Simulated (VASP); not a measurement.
# Si (Fd-3m) in VASP: single point with PBE

Aim: the single point of Si with PBE.

Everything below comes from runs of VASP 6.6.1. Logs are shortened: lines on timing, memory, paths and dates and some standing lists are left out, and cuts for length are marked.

## Step 1: The cell of the first run

The structure is cubic, space group Fd-3m (No. 227). Conventional cell: a = 5.509 Å, b = 5.509 Å, c = 5.509 Å, α = 90.00°, β = 90.00°, γ = 90.00°. Si (site symmetry -43m) has 4 Si at 2.39 Å within 3.2 Å.

## Step 2: Single point, PBE

The input, POSCAR:

```
Si
1.0
    0.0000000000      2.7543490000      2.7543490000
    2.7543490000      0.0000000000      2.7543490000
    2.7543490000      2.7543490000      0.0000000000
Si
2
Direct
    0.0000000000      0.0000000000      0.0000000000
    0.2500000000      0.2500000000      0.2500000000
```

The input, INCAR.step1:

```
  PREC = Accurate
  ENCUT = 400
  EDIFF = 1E-6
  ISMEAR = -1
  SIGMA = 0.1
  LREAL = F
  LASPH = T
  NELM = 120
  ALGO = Normal
  ISIF = 2
  LWAVE = F
  LCHARG = T
  GGA = PE
  NBANDS = 11
  GGA_COMPAT = F
  NEDOS = 2001
  LORBIT = 11
```

The input, KPOINTS.step1:

```
regular mesh
0
Gamma
  11 11 11
```

The input, INCAR.step2:

```
  PREC = Accurate
  ENCUT = 400
  EDIFF = 1E-6
  ISMEAR = -5
  SIGMA = 0.1
  LREAL = F
  LASPH = T
  NELM = 120
  ALGO = Normal
  ISIF = 2
  LWAVE = F
  LCHARG = F
  GGA = PE
  LORBIT = 10
  NBANDS = 11
  NEDOS = 2001
  ICHARG = 11
  GGA_COMPAT = F
```

The input, KPOINTS.step2:

```
regular mesh
0
Gamma
  17 17 17
```

Potentials or basis: VASP PAW PBE potentials, release 64 (Si).

Started as:

```bash
cat potpaw_PBE.64/Si/POTCAR > POTCAR
cp INCAR.step1 INCAR
cp KPOINTS.step1 KPOINTS
mpirun -np 1 vasp_std > vasp.out
cp INCAR.step2 INCAR
cp KPOINTS.step2 KPOINTS
mpirun -np 1 vasp_std > vasp.out
```

OUTCAR:

```text
PREC = Accurate
   ENCUT = 400
   EDIFF = 1E-6
   ISMEAR = -5
   LREAL = F
   LASPH = T
   NELM = 120
   ISIF = 2
   GGA = PE
   LORBIT = 10
   ICHARG = 11

 ion  position               nearest neighbor table
   1  0.000  0.000  0.000-   2 2.39   2 2.39   2 2.39   2 2.39
   2  0.250  0.250  0.250-   1 2.39   1 2.39   1 2.39   1 2.39

  LATTYP: Found a face centered cubic cell.
 ALAT       =     5.5086980000

  Lattice vectors:

 A1 = (   0.0000000000,   2.7543490000,   2.7543490000)
 A2 = (   2.7543490000,   0.0000000000,   2.7543490000)
 A3 = (   2.7543490000,   2.7543490000,   0.0000000000)

Analysis of symmetry for initial positions (statically):
=====================================================================
 Subroutine PRICEL returns:
 Original cell was already a primitive cell.

 Routine SETGRP: Setting up the symmetry group for a
 face centered cubic supercell.

 Subroutine GETGRP returns: Found 48 space group operations
 (whereof 24 operations were pure point group operations)
 out of a pool of 48 trial point group operations.

The static configuration has the point symmetry T_d .
 The point group associated with its full space group is O_h .

Analysis of symmetry for dynamics (positions and initial velocities):
=====================================================================
 Subroutine PRICEL returns:
 Original cell was already a primitive cell.

 Routine SETGRP: Setting up the symmetry group for a
 face centered cubic supercell.

 Subroutine GETGRP returns: Found 48 space group operations
 (whereof 24 operations were pure point group operations)
 out of a pool of 48 trial point group operations.

The dynamic configuration has the point symmetry T_d .
 The point group associated with its full space group is O_h .

 Subroutine INISYM returns: Found 48 space group operations
 (whereof 24 operations are pure point group operations),
 and found     1 'primitive' translations

----------------------------------------------------------------------------------------

                                     Primitive cell

  volume of cell :      41.7914

  direct lattice vectors                    reciprocal lattice vectors
     0.000000000  2.754349000  2.754349000    -0.181531099  0.181531099  0.181531099
     2.754349000  0.000000000  2.754349000     0.181531099 -0.181531099  0.181531099
     2.754349000  2.754349000  0.000000000     0.181531099  0.181531099 -0.181531099

  length of vectors
     3.895237711  3.895237711  3.895237711     0.314421086  0.314421086  0.314421086

  position of ions in fractional coordinates (direct lattice)
     0.000000000  0.000000000  0.000000000
     0.250000000  0.250000000  0.250000000

  ion indices of the primitive-cell ions
   primitive index   ion index
                 1           1
                 2           2

----------------------------------------------------------------------------------------

 KPOINTS: regular mesh

Automatic generation of k-mesh.
 Grid dimensions read from file:
 generate k-points for:   17   17   17

 Generating k-lattice:

  Cartesian coordinates                     Fractional coordinates (reciprocal lattice)
    -0.010678300  0.010678300  0.010678300     0.058823529  0.000000000  0.000000000
     0.010678300 -0.010678300  0.010678300     0.000000000  0.058823529  0.000000000
     0.010678300  0.010678300 -0.010678300     0.000000000  0.000000000  0.058823529

  Length of vectors
     0.018495358  0.018495358  0.018495358

  Shift w.r.t. Gamma in fractional coordinates (k-lattice)
     0.000000000  0.000000000  0.000000000

 TETIRR: Found    693 inequivalent tetrahedra from    29478

 Subroutine IBZKPT returns following result:
 ===========================================

 Found    165 irreducible k-points:

 Following reciprocal coordinates:
            Coordinates               Weight
  0.000000  0.000000  0.000000      1.000000
  0.058824  0.000000  0.000000      8.000000
  0.117647  0.000000  0.000000      8.000000
  0.176471  0.000000  0.000000      8.000000
  0.235294  0.000000  0.000000      8.000000
  0.294118  0.000000  0.000000      8.000000
[... 16 lines left out ...]
 -0.176471  0.058824  0.000000     24.000000
 -0.117647  0.058824  0.000000     24.000000
 [... further k-points ...]
   k-points           NKPTS =    165   k-points in BZ     NKDIM =    165   number of bands    NBANDS=     11
   number of dos      NEDOS =   2001   number of ions     NIONS =      2
   total plane-waves  NPLWV =  21952
   dimension x,y,z NGX =    28 NGY =   28 NGZ =   28
   dimension x,y,z NGXF=    56 NGYF=   56 NGZF=   56
   ions per type =               2
   NGX,Y,Z   is equivalent  to a cutoff of  11.95, 11.95, 11.95 a.u.
   NGXF,Y,Z  is equivalent  to a cutoff of  23.90, 23.90, 23.90 a.u.
 SYSTEM =  unknown system
   PREC   = accura    normal or accurate (medium, high low for compatibility)
   ISTART =      0    job   : 0-new  1-cont  2-samecut
   ICHARG =     11    charge: 1-file 2-atom 10-const
   ISPIN  =      1    spin polarized calculation?
   LNONCOLLINEAR =      F non collinear calculations
   LSORBIT =      F    spin-orbit coupling
   LASPH  =      T    aspherical Exc in radial PAW
   ENCUT  =  400.0 eV  29.40 Ry    5.42 a.u.   6.35  6.35  6.35*2*pi/ulx,y,z
   NELM   =    120;   NELMIN=  2; NELMDL=  0     # of ELM steps
   EDIFF  = 0.1E-05   stopping-criterion for ELM
   LREAL  =      F    real-space projection
   EDIFFG = 0.1E-04   stopping-criterion for IOM
   NSW    =      0    number of steps for IOM
   IBRION =     -1    ionic relax: 0-MD 1-quasi-New 2-CG
   NFREE  =      0    steps in history (QN), initial steepest desc. (CG)
   ISIF   =      2    stress and relaxation
   ISYM   =      2    0-nonsym 1-usesym 2-fastsym
   POTIM  = 0.5000    time-step for ionic-motion
   TEBEG  =    0.0;   TEEND  =   0.0 temperature during run
   PSTRESS=    0.0 pullay stress
   NELECT =       8.0000    total number of electrons
   NUPDOWN=      -1.0000    fix difference up-down
   EMIN   =  10.00;   EMAX   =-10.00  energy-range for DOS
   EFERMI =   0.00;   METHOD = LEGACY
   ISMEAR =    -5;   SIGMA  =   0.10  broadening in eV -4-tet -1-fermi 0-gaus
   EFERMI_NEDOS =   21; number of points for ismear=-14 and -15
   IALGO  =     38    algorithm
   IMIX   =      4    mixing-type and parameters
     AMIX     =   0.40;   BMIX     =  1.00
     AMIX_MAG =   1.60;   BMIX_MAG =  1.00
  volume/ion in A,a.u.               =      20.90       141.01
  Fermi-wavevector in a.u.,A,eV,Ry     =   0.943501  1.782959 12.111836  0.890195
  Thomas-Fermi vector in A             =   2.071215
   LORBIT       =     10    0 simple, 1 ext, 2 COOP (PROOUT), +10 PAW based schemes
   GGA     = PE    functional components
   LHFCALC =     F    Hartree Fock is set to
   AEXX    =    0.0000 exact exchange contribution
   IVDW    =     0    specifies the selected vdW correction
   LEPSILON=     F    determine dielectric tensor
   LRPA    =     F    only Hartree local field effects (RPA)
 non-spin polarized calculation
 Fermi weights with tetrahedron method with Bloechl corrections
  energy-cutoff  :      400.00
  volume of cell :       41.79
 maximum number of plane-waves:       773
 NGX is ok and might be reduce to    28

 number of electron       7.9999999 magnetization

 Free energy of the ion-electron system (eV)
  ---------------------------------------------------
  ext. energy  EPLUGINS =         0.00000000
  ---------------------------------------------------
  free energy    TOTEN  =       -10.84443368 eV

  energy without entropy =      -10.84443368  energy(sigma->0) =      -10.84443368

 E-fermi :   5.4018     XC(G=0):  -9.2426

 val. band max:        5.4010462323   @ k =   0.0000   0.0000   0.0000
 cond. band min:       6.0497124592   @ k =   0.4118   0.4118   0.0000
 fundamental gap:      0.6486662269
 Fermi energy:         5.4017916591

 k-point     1 :       0.0000    0.0000    0.0000
  band No.  band energies     occupation
      1      -6.2675      2.00000
      2       5.4010      2.00000
      3       5.4010      2.00000
      4       5.4010      2.00000
      5       7.9487      0.00000
      6       7.9487      0.00000
      7       7.9487      0.00000
      8       8.2881      0.00000
      9      13.1014      0.00000
     10      13.1014      0.00000
     11      13.1943      0.00000

 k-point     2 :       0.0588    0.0000    0.0000
  band No.  band energies     occupation
      1      -6.2238      2.00000
      2       4.9199      2.00000
      3       5.3293      2.00000
      4       5.3293      2.00000
      5       7.9594      0.00000
      6       8.0542      0.00000
      7       8.0542      0.00000
      8       8.6844      0.00000
      9      12.9585      0.00000
     10      12.9585      0.00000
     11      13.3859      0.00000

 k-point     3 :       0.1176    0.0000    0.0000
  band No.  band energies     occupation
      1      -6.0932      2.00000
      2       3.9471      2.00000
      3       5.1512      2.00000
      4       5.1512      2.00000
      5       7.8007      0.00000
      6       8.3171      0.00000
      7       8.3171      0.00000
      8       9.6225      0.00000
      9      12.6709      0.00000
     10      12.6709      0.00000
     11      13.8861      0.00000

 k-point     4 :       0.1765    0.0000    0.0000
  band No.  band energies     occupation
      1      -5.8780      2.00000
      2       2.8718      2.00000
      3       4.9324      2.00000
      4       4.9324      2.00000
      5       7.5728      0.00000
      6       8.6200      0.00000
      7       8.6200      0.00000
      8      10.6762      0.00000
      9      12.4668      0.00000
     10      12.4668      0.00000
     11      14.3579      0.00000

 k-point     5 :       0.2353    0.0000    0.0000
  band No.  band energies     occupation
      1      -5.5832      2.00000
      2       1.8094      2.00000
      3       4.7192      2.00000
      4       4.7192      2.00000
      5       7.3391      0.00000
      6       8.8406      0.00000
      7       8.8406      0.00000
      8      11.7227      0.00000
      9      12.5171      0.00000
     10      12.5171      0.00000
     11      14.3180      0.00000
[... 211 lines left out ...]
 k-point    21 :      -0.2941    0.0588    0.0000
  band No.  band energies     occupation
      1      -5.0459      2.00000
      2       0.5049      2.00000
      3       3.9981      2.00000
      4       4.5987      2.00000
      5       7.3649      0.00000
      6       8.8518      0.00000
      7       9.0479      0.00000
      8      12.3770      0.00000
      9      12.5623      0.00000
     10      14.1920      0.00000
     11      14.4069      0.00000

 k-point    22 :      -0.2353    0.0588    0.0000
  band No.  band energies     occupation
      1      -5.4305      2.00000
      2       1.4678      2.00000
      3       4.1487      2.00000
      4       4.8076      2.00000
      5       7.5503      0.00000
      6       8.7583      0.00000
      7       9.0558      0.00000
      8      11.6787      0.00000
      9      12.1162      0.00000
     10      13.4892      0.00000
     11      14.5032      0.00000

 k-point    23 :      -0.1765    0.0588    0.0000
  band No.  band energies     occupation
      1      -5.7499      2.00000
      2       2.4953      2.00000
      3       4.3557      2.00000
      4       5.0279      2.00000
      5       7.7656      0.00000
      6       8.5434      0.00000
      7       8.8745      0.00000
      8      10.9466      0.00000
      9      12.0131      0.00000
     10      12.9874      0.00000
     11      14.6229      0.00000

 k-point    24 :      -0.1176    0.0588    0.0000
  band No.  band energies     occupation
      1      -5.9921      2.00000
      2       3.5321      2.00000
      3       4.6172      2.00000
      4       5.2259      2.00000
      5       7.9813      0.00000
      6       8.2698      0.00000
      7       8.5246      0.00000
      8      10.1000      0.00000
      9      12.2054      0.00000
     10      12.8876      0.00000
     11      14.2324      0.00000

 [... further k-points ...]

------------------------ aborting loop because EDIFF is reached ----------------------------------------

  FORCE on cell =-STRESS in cart. coord.  units (eV):
  Direction    XX          YY          ZZ          XY          YZ          ZX
  --------------------------------------------------------------------------------------
  -------------------------------------------------------------------------------------
  Total       -0.4851323     -0.4851323     -0.4851323     -0.0000000      0.0000000      0.0000000
  in kB      -18.5987539    -18.5987539    -18.5987539     -0.0000000      0.0000000      0.0000000
  external PRESSURE =     -18.5987539 kB  Pullay stress =       0.0000000 kB

 VOLUME and BASIS-vectors are now :
 -----------------------------------------------------------------------------
  energy-cutoff  :      400.00
  volume of cell :       41.79
      direct lattice vectors                 reciprocal lattice vectors
     0.000000000  2.754349000  2.754349000    -0.181531099  0.181531099  0.181531099
     2.754349000  0.000000000  2.754349000     0.181531099 -0.181531099  0.181531099
     2.754349000  2.754349000  0.000000000     0.181531099  0.181531099 -0.181531099

 POSITION                                       TOTAL-FORCE (eV/Angst)
 -----------------------------------------------------------------------------------
      0.00000      0.00000      0.00000        -0.000000      0.000000     -0.000000
      1.37717      1.37717      1.37717         0.000000     -0.000000      0.000000
 -----------------------------------------------------------------------------------
    total drift:                                0.000000      0.000000     -0.000000

  FREE ENERGIE OF THE ION-ELECTRON SYSTEM (eV)
  ---------------------------------------------------
  free  energy   TOTEN  =       -10.8444336780 eV

  energy  without entropy=      -10.8444336780  energy(sigma->0) =      -10.84443368

 total charge

# of ion       s       p       d       tot
------------------------------------------
    1        0.751   0.913   0.000   1.664
    2        0.751   0.913   0.000   1.664
--------------------------------------------------
tot          1.503   1.826   0.000   3.329
```

Wall time 34 s (1 thread of Intel Xeon 8481C, shared host); peak memory 0.17 GiB.

What came out:

* Valence electrons inside the program's atomic spheres: Si 1.66
